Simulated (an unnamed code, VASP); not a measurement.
## One calculation of CdO, two programs

Contents of POSCAR:

```
CdO
1.0
    0.0000000000      2.3481500000      2.3481500000
    2.3481500000      0.0000000000      2.3481500000
    2.3481500000      2.3481500000      0.0000000000
Cd O
1 1
Direct
    0.0000000000      0.0000000000      0.0000000000
    0.5000000000      0.5000000000      0.5000000000
```

INCAR.step1

```
ALGO = Normal
EDIFF = 1E-5
ENCUT = 770
GGA = PE
GGA_COMPAT = False
ISMEAR = 0
LASPH = True
LCHARG = False
LREAL = False
LWAVE = True
NBANDS = 20
NELM = 120
PREC = Accurate
SIGMA = 0.1
```

INCAR.step2

```
ALGO = Normal
EDIFF = 1E-6
ENCUT = 770
GGA_COMPAT = False
ISIF = 2
ISMEAR = 0
ISTART = 1
LASPH = True
LCHARG = True
LELF = True
LMIXTAU = True
LREAL = False
LVHAR = True
LWAVE = False
METAGGA = R2SCAN
NBANDS = 20
NELM = 120
PREC = Accurate
SIGMA = 0.1
```

KPOINTS

```
k-points
0
Gamma
  6 6 6
```

Input for the unnamed code:

```yaml
crystal:
  lattice:
    - [0.0, 2.34815, 2.34815]
    - [2.34815, 0.0, 2.34815]
    - [2.34815, 2.34815, 0.0]
  atoms:
    - { symbol: Cd, position: [0.0, 0.0, 0.0] }
    - { symbol: O, position: [0.5, 0.5, 0.5] }
basis:
  ecutwfc: 500
kpoints:
  mp_grid: { grid: [6, 6, 6] }
hamiltonian:
  xc: r2scan
scf:
  occupations: { method: gaussian, width: 0.1 }
output:
  forces: true
  stress: true
  eigenvalues: true
```

Alike in both runs: task single point; functional r2SCAN; k mesh 6 × 6 × 6; occupations gaussian, width 0.1 eV; no spin polarisation.

```csv
,VASP,unnamed code
version,VASP 6.6.1,unnamed code
potentials or method,"VASP PAW PBE potentials, release 64 (Cd_sv_GW, O)","scalar-relativistic, plane waves, PAW"
plane-wave cutoff (eV),770,500
valence electrons in the cell,26,26
```

The unnamed code gave:

- pressure (GPa): 1.0

Task: What did VASP give for the same quantities?

Result: Pressure (GPa): 0.6.

VASP's potentials were made for PBE, not for r2SCAN. The functional is the same, so the differences come from potentials, cutoffs and numerics.
